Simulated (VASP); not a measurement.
# ZnS (F-43m) in VASP: notebook

Runs on ZnS. Level: PBE. Tasks: single point.

All numbers are computed with VASP 6.6.1; they aren't measurements. Logs are shortened: lines on timing, memory, paths and dates and some standing lists are left out, and cuts for length are marked.

**Experimental background.**

“Electronic, vibrational, and thermodynamic properties of ZnS (zincblende and rocksalt structure)”, 2009, arxiv:0911.5022 quotes, for a bulk crystal of ZnS at 19 K: band gap 3.85 eV (direct).

How close the calculation comes is told below.

## (1) The cell of the first run

It takes space group F-43m (No. 216, cubic). The conventional cell has a = 5.332 Å, b = 5.332 Å, c = 5.332 Å, α = 90.00°, β = 90.00°, γ = 90.00°. Within 3.1 Å of Zn (site symmetry -43m) lie 4 S at 2.31 Å. S (site symmetry -43m) has 4 Zn at 2.31 Å within 3.1 Å.

## (2) Single point, PBE (18.95 Å³/atom)

Input file INCAR:

```
SYSTEM = ZnS
PREC = Accurate
ENCUT = 500
EDIFF = 1E-6
ISMEAR = 0
SIGMA = 0.02
LREAL = .False.
LASPH = .True.
NELM = 120
ALGO = Normal
ISIF = 2
LWAVE = .False.
LCHARG = .True.
GGA = PE
LELF = .True.
LVHAR = .True.
NBANDS = 16
GGA_COMPAT = .False.
```

Input file KPOINTS:

```
regular mesh
0
Gamma
  10 10 10
  0 0 0
```

Input file POSCAR:

```
ZnS
1.0
    0.0000000000      2.6662356111      2.6662356111
    2.6662356111      0.0000000000      2.6662356111
    2.6662356111      2.6662356111      0.0000000000
Zn S
1 1
Direct
    0.2500000000      0.2500000000      0.2500000000
    0.0000000000      0.0000000000      0.0000000000
```

Potentials or basis: VASP PAW PBE potentials, release 64 (Zn, S).

Started as:

```console
> cat potpaw_PBE.64/Zn/POTCAR potpaw_PBE.64/S/POTCAR > POTCAR
> mpirun -np 1 vasp_std > vasp.out
```

OUTCAR:

```text
SYSTEM = ZnS
   PREC = Accurate
   ENCUT = 500
   EDIFF = 1E-6
   ISMEAR = 0
   LREAL = .False.
   LASPH = .True.
   NELM = 120
   ISIF = 2
   GGA = PE

 ion  position               nearest neighbor table
   1  0.250  0.250  0.250-   2 2.31   2 2.31   2 2.31   2 2.31
   2  0.000  0.000  0.000-   1 2.31   1 2.31   1 2.31   1 2.31

  LATTYP: Found a face centered cubic cell.
 ALAT       =     5.3324712222

  Lattice vectors:

 A1 = (   0.0000000000,   2.6662356111,   2.6662356111)
 A2 = (   2.6662356111,   0.0000000000,   2.6662356111)
 A3 = (   2.6662356111,   2.6662356111,   0.0000000000)

Analysis of symmetry for initial positions (statically):
=====================================================================
 Subroutine PRICEL returns:
 Original cell was already a primitive cell.

 Routine SETGRP: Setting up the symmetry group for a
 face centered cubic supercell.

 Subroutine GETGRP returns: Found 24 space group operations
 (whereof 24 operations were pure point group operations)
 out of a pool of 48 trial point group operations.

The static configuration has the point symmetry T_d .

Analysis of symmetry for dynamics (positions and initial velocities):
=====================================================================
 Subroutine PRICEL returns:
 Original cell was already a primitive cell.

 Routine SETGRP: Setting up the symmetry group for a
 face centered cubic supercell.

 Subroutine GETGRP returns: Found 24 space group operations
 (whereof 24 operations were pure point group operations)
 out of a pool of 48 trial point group operations.

The dynamic configuration has the point symmetry T_d .

 Subroutine INISYM returns: Found 24 space group operations
 (whereof 24 operations are pure point group operations),
 and found     1 'primitive' translations

----------------------------------------------------------------------------------------

                                     Primitive cell

  volume of cell :      37.9075

  direct lattice vectors                    reciprocal lattice vectors
     0.000000000  2.666235611  2.666235611    -0.187530313  0.187530313  0.187530313
     2.666235611  0.000000000  2.666235611     0.187530313 -0.187530313  0.187530313
     2.666235611  2.666235611  0.000000000     0.187530313  0.187530313 -0.187530313

  length of vectors
     3.770626562  3.770626562  3.770626562     0.324812031  0.324812031  0.324812031

  position of ions in fractional coordinates (direct lattice)
     0.250000000  0.250000000  0.250000000
     0.000000000  0.000000000  0.000000000

  ion indices of the primitive-cell ions
   primitive index   ion index
                 1           1
                 2           2

----------------------------------------------------------------------------------------

 KPOINTS: regular mesh

Automatic generation of k-mesh.
 Grid dimensions read from file:
 generate k-points for:   10   10   10

 Generating k-lattice:

  Cartesian coordinates                     Fractional coordinates (reciprocal lattice)
    -0.018753031  0.018753031  0.018753031     0.100000000  0.000000000  0.000000000
     0.018753031 -0.018753031  0.018753031     0.000000000  0.100000000  0.000000000
     0.018753031  0.018753031 -0.018753031     0.000000000  0.000000000  0.100000000

  Length of vectors
     0.032481203  0.032481203  0.032481203

  Shift w.r.t. Gamma in fractional coordinates (k-lattice)
     0.000000000  0.000000000  0.000000000

 Subroutine IBZKPT returns following result:
 ===========================================

 Found     47 irreducible k-points:

 Following reciprocal coordinates:
            Coordinates               Weight
  0.000000  0.000000  0.000000      1.000000
  0.100000  0.000000  0.000000      8.000000
  0.200000  0.000000  0.000000      8.000000
  0.300000  0.000000  0.000000      8.000000
  0.400000  0.000000  0.000000      8.000000
  0.500000  0.000000  0.000000      4.000000
[... 16 lines left out ...]
  0.300000  0.300000  0.000000      6.000000
  0.400000  0.300000  0.000000     24.000000
 [... further k-points ...]
   k-points           NKPTS =     47   k-points in BZ     NKDIM =     47   number of bands    NBANDS=     16
   number of dos      NEDOS =    301   number of ions     NIONS =      2
   total plane-waves  NPLWV =  21952
   dimension x,y,z NGX =    28 NGY =   28 NGZ =   28
   dimension x,y,z NGXF=    56 NGYF=   56 NGZF=   56
   ions per type =               1   1
   NGX,Y,Z   is equivalent  to a cutoff of  12.35, 12.35, 12.35 a.u.
   NGXF,Y,Z  is equivalent  to a cutoff of  24.69, 24.69, 24.69 a.u.
 SYSTEM =  ZnS
   PREC   = accura    normal or accurate (medium, high low for compatibility)
   ISTART =      0    job   : 0-new  1-cont  2-samecut
   ICHARG =      2    charge: 1-file 2-atom 10-const
   ISPIN  =      1    spin polarized calculation?
   LNONCOLLINEAR =      F non collinear calculations
   LSORBIT =      F    spin-orbit coupling
   LASPH  =      T    aspherical Exc in radial PAW
   ENCUT  =  500.0 eV  36.75 Ry    6.06 a.u.   6.87  6.87  6.87*2*pi/ulx,y,z
   NELM   =    120;   NELMIN=  2; NELMDL= -5     # of ELM steps
   EDIFF  = 0.1E-05   stopping-criterion for ELM
   LREAL  =      F    real-space projection
   EDIFFG = 0.1E-04   stopping-criterion for IOM
   NSW    =      0    number of steps for IOM
   IBRION =     -1    ionic relax: 0-MD 1-quasi-New 2-CG
   NFREE  =      0    steps in history (QN), initial steepest desc. (CG)
   ISIF   =      2    stress and relaxation
   ISYM   =      2    0-nonsym 1-usesym 2-fastsym
   POTIM  = 0.5000    time-step for ionic-motion
   TEBEG  =    0.0;   TEEND  =   0.0 temperature during run
   PSTRESS=    0.0 pullay stress
   NELECT =      18.0000    total number of electrons
   NUPDOWN=      -1.0000    fix difference up-down
   EMIN   =  10.00;   EMAX   =-10.00  energy-range for DOS
   EFERMI =   0.00;   METHOD = LEGACY
   ISMEAR =     0;   SIGMA  =   0.02  broadening in eV -4-tet -1-fermi 0-gaus
   EFERMI_NEDOS =   21; number of points for ismear=-14 and -15
   IALGO  =     38    algorithm
   IMIX   =      4    mixing-type and parameters
     AMIX     =   0.40;   BMIX     =  1.00
     AMIX_MAG =   1.60;   BMIX_MAG =  1.00
  volume/ion in A,a.u.               =      18.95       127.91
  Fermi-wavevector in a.u.,A,eV,Ry     =   1.277195  2.413548 22.194185  1.631227
  Thomas-Fermi vector in A             =   2.409808
   LORBIT       =      0    0 simple, 1 ext, 2 COOP (PROOUT), +10 PAW based schemes
   GGA     = PE    functional components
   LHFCALC =     F    Hartree Fock is set to
   AEXX    =    0.0000 exact exchange contribution
   IVDW    =     0    specifies the selected vdW correction
   LEPSILON=     F    determine dielectric tensor
   LRPA    =     F    only Hartree local field effects (RPA)
 non-spin polarized calculation
 Gauss-broadening in eV      SIGMA  =   0.02
  energy-cutoff  :      500.00
  volume of cell :       37.91
 maximum number of plane-waves:       982
   NGX = 13   NGY = 13   NGZ = 13

 number of electron      18.0000019 magnetization

 Free energy of the ion-electron system (eV)
  ---------------------------------------------------
  ext. energy  EPLUGINS =         0.00000000
  ---------------------------------------------------
  free energy    TOTEN  =        -6.81423250 eV

  energy without entropy =       -6.81423250  energy(sigma->0) =       -6.81423250

 E-fermi :   2.6138     XC(G=0):  -9.8198

 val. band max:        2.4889931662   @ k =   0.0000   0.0000   0.0000
 cond. band min:       4.7805347811   @ k =   0.0000   0.0000   0.0000
 fundamental gap:      2.2915416149
 Fermi energy:         2.6137595334

 k-point     1 :       0.0000    0.0000    0.0000
  band No.  band energies     occupation
      1     -10.9388      2.00000
      2      -4.0184      2.00000
      3      -4.0184      2.00000
      4      -4.0184      2.00000
      5      -3.4715      2.00000
      6      -3.4715      2.00000
[... 8 lines left out ...]
     15      14.2965      0.00000
     16      14.5848      0.00000

 k-point     2 :       0.1000    0.0000    0.0000
  band No.  band energies     occupation
      1     -10.8578      2.00000
      2      -4.0208      2.00000
      3      -4.0034      2.00000
      4      -4.0034      2.00000
      5      -3.4729      2.00000
      6      -3.4729      2.00000
[... 8 lines left out ...]
     15      13.8419      0.00000
     16      15.1740      0.00000

 k-point     3 :       0.2000    0.0000    0.0000
  band No.  band energies     occupation
      1     -10.6339      2.00000
      2      -4.0090      2.00000
      3      -3.9663      2.00000
      4      -3.9663      2.00000
      5      -3.4730      2.00000
      6      -3.4730      2.00000
[... 8 lines left out ...]
     15      13.4143      0.00000
     16      15.1461      0.00000

 k-point     4 :       0.3000    0.0000    0.0000
  band No.  band energies     occupation
      1     -10.3282      2.00000
      2      -3.9269      2.00000
      3      -3.9268      2.00000
      4      -3.9268      2.00000
      5      -3.4639      2.00000
      6      -3.4639      2.00000
[... 8 lines left out ...]
     15      13.8044      0.00000
     16      14.5644      0.00000
[... 324 lines left out ...]
 k-point    22 :      -0.2000    0.2000    0.0000
  band No.  band energies     occupation
      1     -10.2247      2.00000
      2      -3.9247      2.00000
      3      -3.8997      2.00000
      4      -3.8937      2.00000
      5      -3.4959      2.00000
      6      -3.4300      2.00000
[... 8 lines left out ...]
     15      15.5279      0.00000
     16      17.3048      0.00000

 k-point    23 :       0.3000    0.3000    0.0000
  band No.  band energies     occupation
      1     -10.1231      2.00000
      2      -4.0958      2.00000
      3      -3.8004      2.00000
      4      -3.8004      2.00000
      5      -3.5083      2.00000
      6      -3.4165      2.00000
[... 8 lines left out ...]
     15      15.3744      0.00000
     16      19.4850      0.00000

 k-point    24 :       0.4000    0.3000    0.0000
  band No.  band energies     occupation
      1      -9.9040      2.00000
      2      -4.0636      2.00000
      3      -3.7510      2.00000
      4      -3.7425      2.00000
      5      -3.4503      2.00000
      6      -3.4080      2.00000
[... 8 lines left out ...]
     15      15.9360      0.00000
     16      18.6223      0.00000

 [... further k-points ...]

------------------------ aborting loop because EDIFF is reached ----------------------------------------

  FORCE on cell =-STRESS in cart. coord.  units (eV):
  Direction    XX          YY          ZZ          XY          YZ          ZX
  --------------------------------------------------------------------------------------
  -------------------------------------------------------------------------------------
  Total        1.2021780      1.2021780      1.2021780      0.0000000     -0.0000000      0.0000000
  in kB       50.8105389     50.8105389     50.8105389      0.0000000     -0.0000000      0.0000000
  external PRESSURE =      50.8105389 kB  Pullay stress =       0.0000000 kB

 VOLUME and BASIS-vectors are now :
 -----------------------------------------------------------------------------
  energy-cutoff  :      500.00
  volume of cell :       37.91
      direct lattice vectors                 reciprocal lattice vectors
     0.000000000  2.666235611  2.666235611    -0.187530313  0.187530313  0.187530313
     2.666235611  0.000000000  2.666235611     0.187530313 -0.187530313  0.187530313
     2.666235611  2.666235611  0.000000000     0.187530313  0.187530313 -0.187530313

 POSITION                                       TOTAL-FORCE (eV/Angst)
 -----------------------------------------------------------------------------------
      1.33312      1.33312      1.33312        -0.000000     -0.000000     -0.000000
      0.00000      0.00000      0.00000         0.000000      0.000000      0.000000
 -----------------------------------------------------------------------------------
    total drift:                               -0.000001     -0.000001     -0.000001

  FREE ENERGIE OF THE ION-ELECTRON SYSTEM (eV)
  ---------------------------------------------------
  free  energy   TOTEN  =        -6.8142325047 eV

  energy  without entropy=       -6.8142325047  energy(sigma->0) =       -6.81423250
```

Run time: 20 s. Hardware: 1 thread of Intel Xeon (Emerald Rapids), shared host; peak memory 0.17 GiB.

What came out:

| Quantity | Value |
| --- | --- |
| Free energy | -6.8142 eV |
| Pressure | 5.1 GPa |
| Band gap on the k mesh | 2.29 eV |

Caveat: the cell stands under pressure.

(Part 1 of 2 ends here.)
